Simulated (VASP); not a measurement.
CO2: relaxation of cell and atoms with LDA

CO2:

```
CELL_PARAMETERS angstrom
-1.98209 1.98209 2.99214
1.98209 -1.98209 2.99214
1.98209 1.98209 -2.99214
ATOMIC_POSITIONS crystal
C 0.00000 0.00000 0.00000
C 0.75000 0.25000 0.50000
O 0.37500 0.28934 0.41434
O 0.71066 0.12500 0.08566
O 0.87500 0.96066 0.58566
O 0.03934 0.62500 0.91434
```

| Item | Value |
| --- | --- |
| Program | VASP 6.6.1 |
| Task | relaxation of cell and atoms |
| Functional | LDA |
| Potentials or basis | VASP PAW LDA potentials, release 64 (C, O) |
| Cutoff | 600 eV |
| k mesh | 8 × 8 × 8 |
| Occupations | fermi-dirac, width 0.02 eV |
| Spin | no spin polarisation |
| Dipole correction | no |
| Further INCAR settings | ALGO = Normal; EDIFF = 1e-06; IBRION = 2; EDIFFG = -0.005; NSW = 80; ISIF = 3 |

```yaml
Relaxed_volume: 7.37 Å³/atom
Relaxed_cell: a = 4.026 Å, b = 4.026 Å, c = 4.026 Å, α = 122.53°, β = 122.53°, γ = 85.67°
Space_group_after_relaxing_to_0.1_Å: I-42d (No. 122)
Energy_gained_by_relaxing: 15.2 meV/atom
Ionic_steps: 11
Pressure_after_relaxing: 0.0 GPa
Band_gap_on_the_k_mesh: 7.49 eV (least direct gap 7.96 eV)
```

The path:
| step | energy change (eV) | largest force (eV/Å) | pressure (GPa) | volume (Å³) |
| --- | --- | --- | --- | --- |
| 1 | 0.0000 | 0.4075 | -11.97 | 47.02 |
| 2 | 0.0811 | 1.4293 | 18.07 | 43.15 |
| 3 | -0.0707 | 0.2847 | -1.14 | 45.39 |
| 4 | -0.0707 | 0.2996 | -0.91 | 45.36 |
| 5 | -0.0838 | 0.1667 | -0.47 | 44.89 |
| 6 | -0.0884 | 0.0056 | 0.10 | 44.32 |
| 7 | -0.0885 | 0.0184 | 0.05 | 44.39 |
| 8 | -0.0897 | 0.0007 | -0.15 | 44.37 |
| 9 | -0.0909 | 0.0401 | -0.63 | 44.32 |
| 10 | -0.0904 | 0.0782 | 1.13 | 44.09 |
| 11 | -0.0911 | 0.0009 | -0.02 | 44.24 |

Final structure:
```
CELL_PARAMETERS angstrom
-1.93550 1.93550 2.95233
1.93550 -1.93550 2.95233
1.93550 1.93550 -2.95233
ATOMIC_POSITIONS crystal
C 0.00000 0.00000 0.00000
C 0.75000 0.25000 0.50000
O 0.37500 0.29503 0.42003
O 0.70497 0.12500 0.07997
O 0.87500 0.95497 0.57997
O 0.04503 0.62500 0.92003
```

Levels at points of the mesh, in eV from the valence-band top:
```tsv
k point	band 14	band 15	band 16	band 17	band 18	band 19
(0.00, 0.00, 0.00)	-0.92	-0.92	-0.47	7.49	9.53	9.53
(0.50, 0.00, 0.00)	-1.54	-0.48	0.00	8.41	9.68	10.16
(0.50, 0.50, 0.00)	-0.69	-0.57	-0.57	9.23	9.23	10.11
(0.50, 0.50, 0.50)	-2.95	-0.07	-0.07	8.89	8.89	11.00
```

It took 2.6 min on 1 thread of Intel(R) Xeon(R) 6975P-C (Granite Rapids) (shared host), peak memory 0.2 GiB.

A k mesh can miss the band edges. Zero-point motion and thermal expansion aren't in these numbers.
